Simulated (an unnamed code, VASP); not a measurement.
PdPtSe2 in VASP and in the unnamed code

```
Pd Pt Se
1.0
     3.93303    0.00000    0.00000
    -1.96652    3.40611    0.00000
     0.00000    0.00000    5.69321
Pd Pt Se
1 1 2
Cartesian
  0.0000 0.0000 2.8466
  0.0000 0.0000 0.0000
  1.9665 1.1354 4.3789
  0.0000 2.2707 1.3143
```

Alike in both runs: functional PBE; k mesh 4 × 4 × 3; occupations gaussian, width 0.15 eV; no spin polarisation.

The unnamed code relaxed the structure, and its values are those at the end. VASP's run is a single point on that final structure, the one shown.

|  | VASP | unnamed code |
| --- | --- | --- |
| version | VASP 6.6.1 | unnamed code |
| potentials or method | VASP PAW PBE potentials, release 64 (Pd, Pt, Se) | scalar-relativistic, plane waves, PAW |
| plane-wave cutoff (eV) | 500 | 420 |
| valence electrons in the cell | 32 | 68 |

VASP gave:

```
gap on the k mesh at the Fermi level (eV) : none
pressure (GPa)                            : -0.1
rms of the force components (eV/Å)        : 0.003
```

Q: What did the unnamed code give for the same quantities?

A: gap on the k mesh at the Fermi level (eV): none; pressure (GPa): 0.0; rms of the force components (eV/Å): 0.005.

A gap of «none» marks a metal or a gap that the smearing closes. VASP's potentials hold 32 valence electrons a cell and the unnamed code's 68, so a difference there can come from the potentials and not from the codes.

The k mesh is coarse, so the values compare programs but aren't converged. Spin-orbit coupling is off throughout.

How long it took:

|  | VASP | unnamed code |
| --- | --- | --- |
| wall time | not given | 5 s |
| run on | 1 core | 1 thread |
| processor | Intel Xeon 8259CL | AMD EPYC 9R45 (Zen 5) |
| launch command | `mpirun -np 1 vasp_std > vasp.out` | `dft run input.yaml --threads 1 --pin off --max-ram 2560MiB --backend cpu --events-out ev --progress --plain --runs-dir out` |

Each time is that of a single run on a shared host, so it is rough. The unnamed code's time covers its whole relaxation, of 5 steps. The unnamed code was a development build.
